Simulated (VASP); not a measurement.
A run of VASP 6.6.1 is set up as follows.

INCAR

```
PREC = Accurate
ENCUT = 520
EDIFF = 1E-7
ISMEAR = 0
SIGMA = 0.01
LREAL = False
LASPH = True
NELM = 100
ALGO = Normal
ISIF = 2
LWAVE = False
LCHARG = True
GGA = PS
LELF = True
LVHAR = True
NBANDS = 37
```

File KPOINTS:

```
Automatic mesh
0
Gamma
  4 6 6
```

The input POSCAR:

```
PbF2
1.0
    5.9836248757      0.0000000000      0.0000000000
    0.0000000000      2.9819014063      2.9910744246
    0.0000000000     -2.9819014063      2.9910744246
Pb F
2 4
Direct
    0.5000000000      0.9774790000      0.9774790000
    0.0000000000      0.4774790000      0.4774790000
    0.7647730000      0.9736080000      0.4586660000
    0.2352270000      0.4586660000      0.9736080000
    0.7352270000      0.4736080000      0.9586660000
    0.2647730000      0.9586660000      0.4736080000
```

Potentials or basis: VASP PAW PBE potentials, release 64 (Pb_d, F).

Launch:

```sh
$ cat potpaw_PBE.64/Pb_d/POTCAR potpaw_PBE.64/F/POTCAR > POTCAR
$ mpirun -np 1 vasp_std > vasp.out
```

(1) What does it give for the largest force?

(2) What does it give for the pressure?

Results:

(1) 0.065 eV/Å.

(2) -2.7 GPa.

Caveat: the PAW data sets were made with another functional, which shifts forces and pressure a little.

Time and hardware: the PBEsol single point behind this (6 atoms in its input) needed 91 s on one MPI rank of Intel Xeon Platinum 8488C (Sapphire Rapids). The host was shared, so the time is rough.
